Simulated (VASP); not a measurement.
# Sc (P6_3/mmc) in VASP: single point with PBE

Aim: the single point of Sc with PBE.

Everything below comes from runs of VASP 6.6.1. Logs are shortened: lines on timing, memory, paths and dates and some standing lists are left out, and cuts for length are marked.

**1. The cell of the first run**

The structure is hexagonal, space group P6_3/mmc (No. 194). Conventional cell: a = 3.319 Å, b = 3.319 Å, c = 5.163 Å, α = 90.00°, β = 90.00°, γ = 120.00°. Sc (site symmetry -6m2) has 12 Sc at 3.21 to 3.32 Å within 4.2 Å.

**2. Single point, PBE**

The input, INCAR:

```
SYSTEM = Sc
PREC = Accurate ; ENCUT = 500
EDIFF = 1E-6 ; ISMEAR = 0
SIGMA = 0.1 ; LREAL = .False.
LASPH = .True. ; NELM = 120
ALGO = Normal ; ISIF = 2
LWAVE = .False. ; LCHARG = .True.
GGA = PE ; LELF = .True.
LVHAR = .True. ; NBANDS = 18
GGA_COMPAT = .False.
```

The input, KPOINTS:

```
Automatic mesh
0
Gamma
  15 15 8
  0 0 0
```

The input, POSCAR:

```
Sc
1.0
    3.3194995717      0.0000000000      0.0000000000
   -1.6597497858      2.8747709569      0.0000000000
    0.0000000000      0.0000000000      5.1626332655
Sc
2
Direct
    0.3333333333      0.6666666667      0.2500000000
    0.6666666667      0.3333333333      0.7500000000
```

Potentials or basis: VASP PAW PBE potentials, release 64 (Sc_sv).

Launch:

```console
> cat potpaw_PBE.64/Sc_sv/POTCAR > POTCAR
> mpirun -np 1 vasp_std > vasp.out
```

OUTCAR:

```text
SYSTEM = Sc
   PREC = Accurate
   ENCUT = 500
   EDIFF = 1E-6
   ISMEAR = 0
   LREAL = .False.
   LASPH = .True.
   NELM = 120
   ISIF = 2
   GGA = PE

 ion  position               nearest neighbor table
   1  0.333  0.667  0.250-   2 3.21   2 3.21   2 3.21   2 3.21   2 3.21   2 3.21
   2  0.667  0.333  0.750-   1 3.21   1 3.21   1 3.21   1 3.21   1 3.21   1 3.21

  LATTYP: Found a hexagonal cell.
 ALAT       =     3.3194995717
 C/A-ratio  =     1.5552444439

  Lattice vectors:

 A1 = (   3.3194995717,   0.0000000000,   0.0000000000)
 A2 = (  -1.6597497858,   2.8747709569,   0.0000000000)
 A3 = (   0.0000000000,   0.0000000000,   5.1626332655)

Analysis of symmetry for initial positions (statically):
=====================================================================
 Subroutine PRICEL returns:
 Original cell was already a primitive cell.

 Routine SETGRP: Setting up the symmetry group for a
 hexagonal supercell.

 Subroutine GETGRP returns: Found 24 space group operations
 (whereof 12 operations were pure point group operations)
 out of a pool of 24 trial point group operations.

The static configuration has the point symmetry D_3d.
 The point group associated with its full space group is D_6h.

Analysis of symmetry for dynamics (positions and initial velocities):
=====================================================================
 Subroutine PRICEL returns:
 Original cell was already a primitive cell.

 Routine SETGRP: Setting up the symmetry group for a
 hexagonal supercell.

 Subroutine GETGRP returns: Found 24 space group operations
 (whereof 12 operations were pure point group operations)
 out of a pool of 24 trial point group operations.

The dynamic configuration has the point symmetry D_3d.
 The point group associated with its full space group is D_6h.

 Subroutine INISYM returns: Found 24 space group operations
 (whereof 12 operations are pure point group operations),
 and found     1 'primitive' translations

----------------------------------------------------------------------------------------

                                     Primitive cell

  volume of cell :      49.2660

  direct lattice vectors                    reciprocal lattice vectors
     3.319499572  0.000000000  0.000000000     0.301250227  0.173926900  0.000000000
    -1.659749786  2.874770957  0.000000000     0.000000000  0.347853799  0.000000000
     0.000000000  0.000000000  5.162633266     0.000000000  0.000000000  0.193699600

  length of vectors
     3.319499572  3.319499572  5.162633266     0.347853799  0.347853799  0.193699600

  position of ions in fractional coordinates (direct lattice)
     0.333333333  0.666666667  0.250000000
     0.666666667  0.333333333  0.750000000
[... 79 lines left out ...]
   EDIFFG = 0.1E-04   stopping-criterion for IOM
   NSW    =      0    number of steps for IOM
   IBRION =     -1    ionic relax: 0-MD 1-quasi-New 2-CG
   NFREE  =      0    steps in history (QN), initial steepest desc. (CG)
   ISIF   =      2    stress and relaxation
   ISYM   =      2    0-nonsym 1-usesym 2-fastsym
   POTIM  = 0.5000    time-step for ionic-motion
   TEBEG  =    0.0;   TEEND  =   0.0 temperature during run
   PSTRESS=    0.0 pullay stress
   NELECT =      22.0000    total number of electrons
   NUPDOWN=      -1.0000    fix difference up-down
   EMIN   =  10.00;   EMAX   =-10.00  energy-range for DOS
   EFERMI =   0.00;   METHOD = LEGACY
   ISMEAR =     0;   SIGMA  =   0.10  broadening in eV -4-tet -1-fermi 0-gaus
   EFERMI_NEDOS =   21; number of points for ismear=-14 and -15
   IALGO  =     38    algorithm
   IMIX   =      4    mixing-type and parameters
     AMIX     =   0.40;   BMIX     =  1.00
     AMIX_MAG =   1.60;   BMIX_MAG =  1.00
  volume/ion in A,a.u.               =      24.63       166.23
  Fermi-wavevector in a.u.,A,eV,Ry     =   1.251315  2.364643 21.303858  1.565789
  Thomas-Fermi vector in A             =   2.385268
   LORBIT       =      0    0 simple, 1 ext, 2 COOP (PROOUT), +10 PAW based schemes
   GGA     = PE    functional components
   LHFCALC =     F    Hartree Fock is set to
   AEXX    =    0.0000 exact exchange contribution
   IVDW    =     0    specifies the selected vdW correction
   LEPSILON=     F    determine dielectric tensor
   LRPA    =     F    only Hartree local field effects (RPA)
 non-spin polarized calculation
 Gauss-broadening in eV      SIGMA  =   0.10
  energy-cutoff  :      500.00
  volume of cell :       49.27
 maximum number of plane-waves:      1278
   NGX = 13   NGY = 13   NGZ = 19

 number of electron      21.9999999 magnetization

 Free energy of the ion-electron system (eV)
  ---------------------------------------------------
  ext. energy  EPLUGINS =         0.00000000
  ---------------------------------------------------
  free energy    TOTEN  =       -12.50797218 eV

  energy without entropy =      -12.48717726  energy(sigma->0) =      -12.49757472

 E-fermi :   3.6828     XC(G=0):  -9.8793

 val. band max:        3.6823227386   @ k =   0.4000   0.2000   0.3750
 cond. band min:       3.6842004691   @ k =   0.4000  -0.0000   0.2500
 fundamental gap:      0.0018777305
 Fermi energy:         3.6828109036

 k-point     1 :       0.0000    0.0000    0.0000
  band No.  band energies     occupation
      1     -45.7332      2.00000
      2     -45.6617      2.00000
      3     -24.5634      2.00000
      4     -24.2221      2.00000
      5     -24.2221      2.00000
      6     -24.1549      2.00000
[... 481 lines left out ...]
      5     -24.3505      2.00000
      6     -24.3476      2.00000
[... 10 lines left out ...]
     17       7.4591      0.00000
     18       7.5807      0.00000

 [... further k-points ...]

------------------------ aborting loop because EDIFF is reached ----------------------------------------

  FORCE on cell =-STRESS in cart. coord.  units (eV):
  Direction    XX          YY          ZZ          XY          YZ          ZX
  --------------------------------------------------------------------------------------
  -------------------------------------------------------------------------------------
  Total        0.0035737      0.0035737      0.0053414      0.0000000      0.0000000     -0.0000000
  in kB        0.1162196      0.1162196      0.1737086      0.0000000      0.0000000     -0.0000000
  external PRESSURE =       0.1353826 kB  Pullay stress =       0.0000000 kB

 VOLUME and BASIS-vectors are now :
 -----------------------------------------------------------------------------
  energy-cutoff  :      500.00
  volume of cell :       49.27
      direct lattice vectors                 reciprocal lattice vectors
     3.319499572  0.000000000  0.000000000     0.301250227  0.173926900  0.000000000
    -1.659749786  2.874770957  0.000000000     0.000000000  0.347853799  0.000000000
     0.000000000  0.000000000  5.162633266     0.000000000  0.000000000  0.193699600

 POSITION                                       TOTAL-FORCE (eV/Angst)
 -----------------------------------------------------------------------------------
     -0.00000      1.91651      1.29066         0.000000      0.000000      0.000000
      1.65975      0.95826      3.87197        -0.000000      0.000000      0.000000
 -----------------------------------------------------------------------------------
    total drift:                               -0.000000      0.000000     -0.000000

  FREE ENERGIE OF THE ION-ELECTRON SYSTEM (eV)
  ---------------------------------------------------
  free  energy   TOTEN  =       -12.5079721850 eV

  energy  without entropy=      -12.4871772619  energy(sigma->0) =      -12.49757472
```

OSZICAR:

```text
N       E                     dE             d eps       ncg     rms          rms(c)
DAV:   1     0.348599557988E+03    0.34860E+03   -0.10782E+04  4884   0.126E+03
DAV:   2     0.544613689958E+01   -0.34315E+03   -0.33622E+03  5964   0.536E+02
DAV:   3    -0.135134975953E+02   -0.18960E+02   -0.18190E+02  7952   0.149E+02
DAV:   4    -0.138907841419E+02   -0.37729E+00   -0.37018E+00  7288   0.193E+01
DAV:   5    -0.138962463560E+02   -0.54622E-02   -0.54589E-02  8334   0.240E+00    0.760E+00
DAV:   6    -0.126741692241E+02    0.12221E+01   -0.28094E+00  6378   0.184E+01    0.227E+00
DAV:   7    -0.125193008725E+02    0.15487E+00   -0.70449E-01  6538   0.839E+00    0.872E-01
DAV:   8    -0.125095603655E+02    0.97405E-02   -0.31210E-02  6226   0.223E+00    0.254E-01
DAV:   9    -0.125079581971E+02    0.16022E-02   -0.86295E-03  6654   0.973E-01    0.208E-02
DAV:  10    -0.125079761344E+02   -0.17937E-04   -0.13233E-04  7468   0.152E-01    0.844E-03
DAV:  11    -0.125079699057E+02    0.62286E-05   -0.40506E-06  6486   0.234E-02    0.203E-03
DAV:  12    -0.125079723494E+02   -0.24436E-05   -0.31507E-07  3468   0.856E-03    0.992E-04
DAV:  13    -0.125079721850E+02    0.16440E-06   -0.73654E-08  3268   0.527E-03
   1 F= -.12507972E+02 E0= -.12497575E+02  d E =-.207949E-01
```

stdout:

```text
POSCAR found type information on POSCAR Sc
 POSCAR found :  1 types and       2 ions
 scaLAPACK will be used
 LDA part: xc-table for (Slater+PW92), standard interpolation
 POSCAR, INCAR and KPOINTS ok, starting setup
 FFT: planning ... GRIDC
 FFT: planning ... GRID_SOFT
 FFT: planning ... GRID
 WAVECAR not read
 entering main loop
```

Wall time 64 s (1 thread of Intel Xeon (Emerald Rapids), shared host); peak memory 0.22 GiB.

What came out:

* Free energy: -12.5080 eV
* Pressure: 0.0 GPa
* Band gap on the k mesh: zero (bands 11 and 12 overlap by 1.49 eV)
